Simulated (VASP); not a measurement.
# BN (P6_3/mmc) in VASP: a series of runs

The runs below take BN through elastic constants, with PBEsol.

All numbers are computed with VASP 6.6.1; they aren't measurements. Logs are shortened: lines on timing, memory, paths and dates and some standing lists are left out, and cuts for length are marked.

### 1 The cell of the first run

It takes space group P6_3/mmc (No. 194, hexagonal). The conventional cell has a = 2.492 Å, b = 2.492 Å, c = 5.873 Å, α = 90.00°, β = 90.00°, γ = 120.00°. Within 1.9 Å of B (site symmetry -6m2) lie 3 N at 1.44 Å. N (site symmetry -6m2) has 3 B at 1.44 Å within 1.9 Å.

### 2 Elastic constants, PBEsol

Input file INCAR:

```
PREC = Accurate
ENCUT = 600
EDIFF = 1E-8
ISMEAR = 0
SIGMA = 0.01
LREAL = F
LASPH = T
NELM = 60
ALGO = Normal
ISIF = 3
LWAVE = F
LCHARG = F
GGA = PS
IBRION = 6
NFREE = 2
POTIM = 0.015
NSW = 1
```

Input file KPOINTS:

```
regular mesh
0
Gamma
  10 10 4
```

Input file POSCAR:

```
BN
1.0
    2.4916715036      0.0000000000      0.0000000000
   -1.2458357518      2.1578508200      0.0000000000
    0.0000000000      0.0000000000      5.8734514963
B N
2 2
Direct
    0.3333333333      0.6666666667      0.2500000000
    0.6666666667      0.3333333333      0.7500000000
    0.3333333333      0.6666666667      0.7500000000
    0.6666666667      0.3333333333      0.2500000000
```

Potentials or basis: VASP PAW PBE potentials, release 64 (B, N).

Started as:

```bash
$ cat potpaw_PBE.64/B/POTCAR potpaw_PBE.64/N/POTCAR > POTCAR
$ mpirun -np 1 vasp_std > vasp.out
```

OUTCAR:

```text
PREC = Accurate
   ENCUT = 600
   EDIFF = 1E-8
   ISMEAR = 0
   LREAL = F
   LASPH = T
   NELM = 60
   ISIF = 3
   GGA = PS
   IBRION = 6
   NFREE = 2
   POTIM = 0.015
   NSW = 1

 ion  position               nearest neighbor table
   1  0.333  0.667  0.250-   4 1.44   4 1.44   4 1.44
   2  0.667  0.333  0.750-   3 1.44   3 1.44   3 1.44
   3  0.333  0.667  0.750-   2 1.44   2 1.44   2 1.44
   4  0.667  0.333  0.250-   1 1.44   1 1.44   1 1.44

  LATTYP: Found a hexagonal cell.
 ALAT       =     2.4916715036
 C/A-ratio  =     2.3572334828

  Lattice vectors:

 A1 = (   2.4916715036,   0.0000000000,   0.0000000000)
 A2 = (  -1.2458357518,   2.1578508200,   0.0000000000)
 A3 = (   0.0000000000,   0.0000000000,   5.8734514963)

Analysis of symmetry for initial positions (statically):
=====================================================================
 Subroutine PRICEL returns:
 Original cell was already a primitive cell.

 Routine SETGRP: Setting up the symmetry group for a
 hexagonal supercell.

 Subroutine GETGRP returns: Found 24 space group operations
 (whereof 12 operations were pure point group operations)
 out of a pool of 24 trial point group operations.

The static configuration has the point symmetry D_3d.
 The point group associated with its full space group is D_6h.

Analysis of symmetry for dynamics (positions and initial velocities):
=====================================================================
 Subroutine PRICEL returns:
 Original cell was already a primitive cell.

 Routine SETGRP: Setting up the symmetry group for a
 hexagonal supercell.

 Subroutine GETGRP returns: Found 24 space group operations
 (whereof 12 operations were pure point group operations)
 out of a pool of 24 trial point group operations.

The dynamic configuration has the point symmetry D_3d.
 The point group associated with its full space group is D_6h.

 Subroutine INISYM returns: Found 24 space group operations
 (whereof 12 operations are pure point group operations),
 and found     1 'primitive' translations

----------------------------------------------------------------------------------------

                                     Primitive cell

  volume of cell :      31.5795

  direct lattice vectors                    reciprocal lattice vectors
     2.491671504  0.000000000  0.000000000     0.401337014  0.231712033  0.000000000
    -1.245835752  2.157850820  0.000000000     0.000000000  0.463424066  0.000000000
     0.000000000  0.000000000  5.873451496     0.000000000  0.000000000  0.170257642

  length of vectors
     2.491671504  2.491671504  5.873451496     0.463424066  0.463424066  0.170257642

  position of ions in fractional coordinates (direct lattice)
     0.333333333  0.666666667  0.250000000
     0.666666667  0.333333333  0.750000000
     0.333333333  0.666666667  0.750000000
     0.666666667  0.333333333  0.250000000

  ion indices of the primitive-cell ions
   primitive index   ion index
                 1           1
                 2           2
                 3           3
                 4           4

----------------------------------------------------------------------------------------
[... 123 lines left out ...]

  FORCE on cell =-STRESS in cart. coord.  units (eV):
  Direction    XX          YY          ZZ          XY          YZ          ZX
  --------------------------------------------------------------------------------------
  -------------------------------------------------------------------------------------
  Total        1.4516090      1.4516090      1.3087378      0.0000000      0.0000000      0.0000000
  in kB       73.6469286     73.6469286     66.3984023      0.0000000      0.0000000      0.0000000
  external PRESSURE =      71.2307532 kB  Pullay stress =       0.0000000 kB
[... 95 lines left out ...]
  FREE ENERGIE OF THE ION-ELECTRON SYSTEM (eV)
  ---------------------------------------------------
  free  energy   TOTEN  =       -36.4323209307 eV

  energy  without entropy=      -36.4323209307  energy(sigma->0) =      -36.43232093

[... ionic steps 4 to 18 ...]

--------------------------------------- Ionic step       19  -------------------------------------------

 number of electron      15.9999998 magnetization

------------------------ aborting loop because EDIFF is reached ----------------------------------------
[... 71 lines left out ...]
--------------------------------------- Ionic step       21  -------------------------------------------

 number of electron      15.9999998 magnetization

 Free energy of the ion-electron system (eV)
  ---------------------------------------------------
  ext. energy  EPLUGINS =         0.00000000
  ---------------------------------------------------
  free energy    TOTEN  =       -36.47710708 eV

  energy without entropy =      -36.47710708  energy(sigma->0) =      -36.47710708

 E-fermi :   3.4863     XC(G=0): -11.1455

 val. band max:        3.3798036033   @ k =   0.3000   0.3000   0.0000
 cond. band min:       7.4017826056   @ k =   0.5000  -0.0000   0.0000
 fundamental gap:      4.0219790023
 Fermi energy:         3.4862846287

 k-point     1 :       0.0000    0.0000    0.0000
  band No.  band energies     occupation
      1     -14.7412      2.00000
      2     -14.0198      2.00000
      3      -3.7127      2.00000
      4       0.0511      2.00000
      5       2.0074      2.00000
      6       2.0074      2.00000
      7       2.1257      2.00000
      8       2.1257      2.00000
      9       9.3914      0.00000
     10      14.8459      0.00000
     11      14.8459      0.00000
     12      15.0133      0.00000
[... 331 lines left out ...]
 k-point    24 :       0.4000    0.1000    0.2500
  band No.  band energies     occupation
      1     -11.3626      2.00000
      2     -11.1733      2.00000
      3      -5.3710      2.00000
      4      -5.2328      2.00000
      5      -1.3746      2.00000
      6      -1.2278      2.00000
      7       1.4983      2.00000
      8       2.9880      2.00000
      9       7.7764      0.00000
     10       9.2683      0.00000
     11      14.0328      0.00000
     12      14.1122      0.00000

 [... further k-points ...]
[... 5 lines left out ...]
  --------------------------------------------------------------------------------------
  -------------------------------------------------------------------------------------
  Total        1.4506802      1.4506802      1.3052939      0.0000000      0.0000000      0.0000000
  in kB       73.5998094     73.5998094     66.2236772      0.0000000      0.0000000      0.0000000
  external PRESSURE =      71.1410987 kB  Pullay stress =       0.0000000 kB
[... 19 lines left out ...]
  FREE ENERGIE OF THE ION-ELECTRON SYSTEM (eV)
  ---------------------------------------------------
  free  energy   TOTEN  =       -36.4771070776 eV

  energy  without entropy=      -36.4771070776  energy(sigma->0) =      -36.47710708

 INTERNAL STRAIN TENSORS FROM STRAINED CELLS
 ============================================

 INTERNAL STRAIN TENSOR FOR ION    1 for displacements in x,y,z  (eV/Angst):
          X           Y           Z          XY          YZ          ZX
  --------------------------------------------------------------------------------
  x     0.00000    -0.00000     0.00000   -14.28862     0.00000    -0.00000
  y   -14.33250    14.38411     0.00000    -0.00010     0.00001    -0.00002
  z    -0.00000    -0.00000     0.00000    -0.00000     0.00110     0.00000

 INTERNAL STRAIN TENSORS FROM DISPLACED ATOMS
 ============================================

 INTERNAL STRAIN TENSOR FOR ION    1 for displacements in x,y,z  (eV/Angst):
          X           Y           Z          XY          YZ          ZX
  --------------------------------------------------------------------------------
  x     0.00000     0.00000     0.00000   -14.30921     0.00000     0.00000
  y   -14.30921    14.30921    -0.00000     0.00000     0.00000     0.00000
  z    -0.00000    -0.00000    -0.00000     0.00000     0.00000     0.00000

 INTERNAL STRAIN TENSOR FOR ION    4 for displacements in x,y,z  (eV/Angst):
          X           Y           Z          XY          YZ          ZX
  --------------------------------------------------------------------------------
  x     0.00000     0.00000     0.00000    14.87766     0.00000     0.00000
  y    14.87766   -14.87766     0.00000     0.00000     0.00000     0.00000
  z    -0.00000     0.00000    -0.00000     0.00000     0.00000     0.00000

 Eigenvectors and eigenvalues of the dynamical matrix
 ----------------------------------------------------

   1 f  =   41.650889 THz   261.700256 2PiTHz 1389.324121 cm-1   172.254160 meV
             X         Y         Z           dx          dy          dz
     -0.000000  1.438567  1.468363     0.529905    0.000013   -0.000000
      1.245836  0.719284  4.405089    -0.529905   -0.000013   -0.000000
     -0.000000  1.438567  4.405089     0.468189    0.000011    0.000000
      1.245836  0.719284  1.468363    -0.468189   -0.000011   -0.000000
[... 71 lines left out ...]
  12 f/i=    0.001672 THz     0.010506 2PiTHz    0.055777 cm-1     0.006915 meV
             X         Y         Z           dx          dy          dz
     -0.000000  1.438567  1.468363    -0.172388   -0.433729    0.000000
      1.245836  0.719284  4.405089    -0.172388   -0.433729    0.000000
     -0.000000  1.438567  4.405089    -0.196195   -0.493628    0.000000
      1.245836  0.719284  1.468363    -0.196195   -0.493628    0.000000

--------------------------------------------------------------------------------------------------------

 ELASTIC MODULI CONTR FROM IONIC RELAXATION (kBar)
 Direction    XX          YY          ZZ          XY          YZ          ZX
 --------------------------------------------------------------------------------
 XX        -536.1842    536.1842      0.0000      0.0000      0.0000      0.0000
 YY         536.1842   -536.1842     -0.0000     -0.0000      0.0000      0.0000
 ZZ           0.0000     -0.0000     -0.0000     -0.0000      0.0000      0.0000
 XY           0.0000     -0.0000     -0.0000   -536.1842      0.0000      0.0000
 YZ           0.0000      0.0000      0.0000      0.0000      0.0000      0.0000
 ZX           0.0000      0.0000      0.0000      0.0000      0.0000      0.0000
 --------------------------------------------------------------------------------

 TOTAL ELASTIC MODULI (kBar)
 Direction    XX          YY          ZZ          XY          YZ          ZX
 --------------------------------------------------------------------------------
 XX       10090.0842   2476.4256     81.0993      0.0000      0.0000      0.0000
 YY        2476.4256  10090.0842     81.0993     -0.0000      0.0000      0.0000
 ZZ          81.0993     81.0993    721.2358     -0.0000     -0.0000      0.0000
 XY           0.0000     -0.0000     -0.0000   3806.8293      0.0000     -0.0000
 YZ           0.0000     -0.0000     -0.0000     -0.0000    129.1956      0.0000
 ZX           0.0000      0.0000      0.0000      0.0000      0.0000    129.1977
 --------------------------------------------------------------------------------
```

Wall time 10 min (1 thread of Intel Xeon Platinum 8375C at 2.90GHz (Ice Lake), shared host); peak memory 0.26 GiB.

What came out:

```yaml
Voigt_bulk_modulus: 298 GPa
Highest_phonon_frequency_at_Γ_LO-TO_splitting_left_out: 1389 cm⁻¹
```

Phonon frequencies in cm⁻¹ (negative: imaginary):
| q point | frequencies |
| --- | --- |
| (0.000, 0.000, 0.000) | 0 0 0 82 82 204 682 784 1388 1388 1389 1389 |

Elastic tensor in Voigt notation (GPa, in the Cartesian axes of the cell as first typed):
```
1016  255   15    0    0    0
 255 1016   15    0    0    0
  15   15   79    0    0    0
   0    0    0   13    0    0
   0    0    0    0   13    0
   0    0    0    0    0  381
```

Clamped-ion elastic tensor (GPa):
```
1070  201   15    0    0    0
 201 1070   15    0    0    0
  15   15   79    0    0    0
   0    0    0   13    0    0
   0    0    0    0   13    0
   0    0    0    0    0  434
```

Note on the elastic constants: the pressures along x, y and z are 7.4, 7.4 and 6.6 GPa, from the first "in kB" line of OUTCAR. With IBRION = 6, VASP's tables follow a convention in which the nine constants of the upper-left block (C11, C12, …, C33) lack the cell's pressure, while stability, moduli and sound speeds follow from the slopes of stress against strain, which include it. So each of those nine had the mean of the pressures along its two axes added, and the others, such as C44, are unchanged. For a stress that isn't hydrostatic this is approximate, and the constants may still be off by about 0.72 GPa. That makes C11 1016 GPa in place of 1009, and the Voigt bulk modulus 298 GPa in place of 291. The table in the OUTCAR excerpt is as VASP printed it.

Caveat: the cell is under stress, which shifts elastic constants; the PAW data sets were made with another functional, which shifts forces and pressure a little.

### 3 Elastic constants, PBEsol

This run uses another cell than the first one, of 8.28 Å³/atom, 1.048 times its volume.

Input file INCAR:

```
ALGO = Normal ; EDIFF = 1E-8
ENCUT = 600 ; GGA = PS
IBRION = 6 ; ISIF = 3
ISMEAR = 0 ; LASPH = T
LCHARG = F ; LREAL = F
LWAVE = F ; NELM = 100
NFREE = 2 ; NSW = 1
POTIM = 0.015 ; PREC = Accurate
SIGMA = 0.01
```

Input file KPOINTS:

```
k-points
0
Gamma
  10 10 4
```

Input file POSCAR:

```
BN
1.0
    2.4966858134      0.0000000000      0.0000000000
   -1.2483429067      2.1621933396      0.0000000000
    0.0000000000      0.0000000000      6.1319490416
B N
2 2
Direct
    0.3333333333      0.6666666667      0.2500000000
    0.6666666667      0.3333333333      0.7500000000
    0.3333333333      0.6666666667      0.7500000000
    0.6666666667      0.3333333333      0.2500000000
```

Potentials or basis: VASP PAW PBE potentials, release 64 (B, N).

Started as:

```bash
$ cat potpaw_PBE.64/B/POTCAR potpaw_PBE.64/N/POTCAR > POTCAR
$ mpirun -np 1 vasp_std > vasp.out
```

Run time: 8.3 min. Hardware: 1 thread of Intel Xeon Platinum 8375C at 2.90GHz (Ice Lake), shared host; peak memory 0.27 GiB.

Results (log left out):

```yaml
Voigt_bulk_modulus: 277 GPa
Highest_phonon_frequency_at_Γ_LO-TO_splitting_left_out: 1378 cm⁻¹
```

Phonon frequencies in cm⁻¹ (negative: imaginary):
```tsv
q point	frequencies
(0.000, 0.000, 0.000)	0 0 0 67 67 166 710 788 1378 1378 1378 1378
```

Elastic tensor in Voigt notation (GPa, in the Cartesian axes of the cell as first typed):
```
965 236   9   0   0   0
236 965   9   0   0   0
  9   9  54   0   0   0
  0   0   0   9   0   0
  0   0   0   0   9   0
  0   0   0   0   0 364
```

Clamped-ion elastic tensor (GPa):
```
1012  189    9    0    0    0
 189 1012    9    0    0    0
   9    9   54    0    0    0
   0    0    0    9    0    0
   0    0    0    0    9    0
   0    0    0    0    0  412
```

Note on the elastic constants: here the pressures along x, y and z are 4.3, 4.3 and 3.7 GPa, so each of the nine constants of the upper-left block (C11, C12, …, C33) had the mean of the pressures along its two axes added. For a stress that isn't hydrostatic this is approximate, and the constants may still be off by about 0.65 GPa. That makes C11 965 GPa in place of 960, and the Voigt bulk modulus 277 GPa in place of 273.

Caveat: the cell is under stress, which shifts elastic constants; the PAW data sets were made with another functional, which shifts forces and pressure a little; this functional lacks dispersion, which binds the layers, so the pressure and a relaxed spacing across them are unreliable.

[end of part 1 of 2]
